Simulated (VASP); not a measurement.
A run of VASP 6.6.1 is set up as follows.

File INCAR:

```
PREC = Accurate ; ENCUT = 400
EDIFF = 1E-8 ; ISMEAR = -1
SIGMA = 0.03 ; LREAL = F
LASPH = T ; NELM = 120
ALGO = Normal ; ISIF = 2
LWAVE = F ; LCHARG = F
GGA = CA ; LEFG = T
NBANDS = 12 ; GGA_COMPAT = F
```

The input KPOINTS:

```
Automatic mesh
0
Gamma
  12 12 12
```

Contents of POSCAR:

```
Hg
1.0
    1.6946844141      0.9784265027      2.1883953669
   -1.6946844141      0.9784265027      2.1883953669
    0.0000000000     -1.9568530053      2.1883953669
Hg
1
Direct
    0.0000000000      0.0000000000      0.0000000000
```

Potentials or basis: VASP PAW LDA potentials, release 64 (Hg).

Command:

```sh
$ cat potpaw_LDA.64/Hg/POTCAR > POTCAR
$ mpirun -np 1 vasp_std > vasp.out
```

Task: Predict the pressure.

Result: 2.6 GPa.

Task: Estimate the band gap on the k mesh.

Result: Zero (bands 6 and 7 overlap by 3.53 eV).

Electric field gradients, principal values (V/Å²):
| atom | least | middle | greatest (by size) |
| --- | --- | --- | --- |
| 1 Hg | 85.993 | 85.993 | -171.986 |

Caveat: without QUAD_EFG the Cq values of the log hold for a quadrupole moment of 1 mb, not for the nuclei; spin-orbit coupling is left out, which moves the levels of the heavy elements.

Run time: the VASP run behind this took 35 s of wall time on one MPI rank of Intel Xeon 8259CL. The host was shared, so the time is rough.
